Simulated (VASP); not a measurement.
Write the native input for VASP 6.6.1 that does the following.

| Item | Value |
| --- | --- |
| Task | relaxation of cell and atoms |
| Functional | PBE |
| Potentials or basis | VASP PAW PBE potentials, release 64 (Hf_pv, Te, Mo_sv) |
| Cutoff | 500 eV |
| k mesh | 5 × 5 × 1 |
| Occupations | gaussian, width 0.2 eV |
| Spin | no spin polarisation |
| Dipole correction | no |
| Further INCAR settings | ALGO = Normal; EDIFF = 1e-07; IBRION = 2; EDIFFG = -0.08; NSW = 36; ISIF = 3 |

The structure of HfTe5Mo lies in POSCAR:

```
HfTe5Mo
1.0
    3.7000000000      0.0000000000      0.0000000000
   -1.8500000000      3.2042939900      0.0000000000
    0.0000000000      0.0000000000     16.9000000000
Hf Te Mo
1 5 1
Direct
    0.0000000000      0.0000000000      0.0000000000
    0.3333333300      0.6666666700      0.1040000000
    0.6666666700      0.3333333300      0.8960000000
    0.0000000000      0.0000000000      0.2990000000
    0.0000000000      0.0000000000      0.5120000000
    0.3333333300      0.6666666700      0.7040000000
    0.3333333300      0.6666666700      0.4050000000
```

One way to write it, as run:

INCAR

```
SYSTEM = HfTe5Mo
ALGO = Normal
EDIFF = 1E-7
EDIFFG = -0.08
ENCUT = 500
GGA = PE
GGA_COMPAT = .False.
IBRION = 2
ISIF = 3
ISMEAR = 0
LASPH = .True.
LCHARG = .False.
LREAL = .False.
LWAVE = .False.
NELM = 120
NELMIN = 4
NSW = 36
PREC = Accurate
SIGMA = 0.2
```

KPOINTS

```
k-points
0
Gamma
  5 5 1
  0 0 0
```

Potentials or basis: VASP PAW PBE potentials, release 64 (Hf_pv, Te, Mo_sv).

Run with:

```bash
$ cat potpaw_PBE.64/Hf_pv/POTCAR potpaw_PBE.64/Te/POTCAR potpaw_PBE.64/Mo_sv/POTCAR > POTCAR
$ mpirun -np 1 vasp_std > vasp.out
```

Results of the run:

* Relaxed volume: 28.11 Å³/atom
* Relaxed cell: a = 3.666 Å, b = 3.666 Å, c = 16.904 Å, α = 90.00°, β = 90.00°, γ = 120.00°
* Space group after relaxing (to 0.1 Å): P3m1 (No. 156)
* Energy gained by relaxing: 39.8 meV/atom
* Ionic steps: 23
* Pressure after relaxing: 0.1 GPa
* Largest force after relaxing: 0.061 eV/Å
* Band gap on the k mesh: zero (bands 27 and 28 overlap by 1.78 eV)

Caveat: the k points lie up to 0.40 Å⁻¹ apart in the final cell, too coarse for converged energies and pressures of a metal; spin-orbit coupling is left out, which moves the levels of the heavy elements; this functional lacks dispersion, which binds layers or chains, so the pressure and a relaxed spacing across them are unreliable; the relaxation stopped at a loose force limit of 0.08 eV/Å, so its end isn't a converged minimum.

Run time: 21 min on 1 thread of AMD EPYC 7R43 64-Core Processor (Zen 3), on a shared host, peak memory 0.28 GiB.
